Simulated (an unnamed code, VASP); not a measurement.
# Two plane-wave programs on MgO

```
Mg O
1.0
     3.28822    0.00000    0.00000
    -1.64411    2.84768    0.00000
     0.00000    0.00000    5.03437
Mg O
2 2
Direct
  0.33333 0.66667 0.99016
  0.66667 0.33333 0.49016
  0.33333 0.66667 0.38484
  0.66667 0.33333 0.88484
```

Alike in both runs: task single point; functional r2SCANh; k mesh 6 × 6 × 4; no spin polarisation.

```csv
,VASP,unnamed code
version,VASP 6.6.1,unnamed code
potentials or method,"VASP PAW PBE potentials, release 64 (Mg, O)","plane waves, PAW"
plane-wave cutoff (eV),520,500
occupations,"gaussian, width 0.01 eV",fixed
valence electrons in the cell,16,32
```

|  | VASP | unnamed code | unnamed code less VASP |
| --- | --- | --- | --- |
| gap on the k mesh at the Fermi level (eV) | 5.03 | 5.04 | +0.014 |
| pressure (GPa) | -1.4 | -0.9 | +0.45 |
| traceless stress, the component that is largest in VASP (GPa) | 0.09 | 0.05 | -0.040 |
| rms of the force components (eV/Å) | 0.004 | 0.002 | -0.0020 |

VASP's potentials were made for PBE, not for r2SCANh. Atom by atom the forces differ by 0.002 eV/Å (rms over components). VASP's potentials hold 16 valence electrons a cell and the unnamed code's 32, so a difference there can come from the potentials and not from the codes. The unnamed code's warnings: stress exchange threshold loose, stress scf threshold loose.

Run times:

- unnamed code: 95 s of wall time on 2 threads of an Arm Neoverse N1, started by `dft run input.yaml --threads 2 --pin off --max-ram 2211MiB --backend cpu --events-out ev --progress --plain --runs-dir out`.

Each time is that of a single run on a shared host, so it is rough. A time includes anything else that the run computed. The unnamed code was a development build. These times show the scale of the cost.
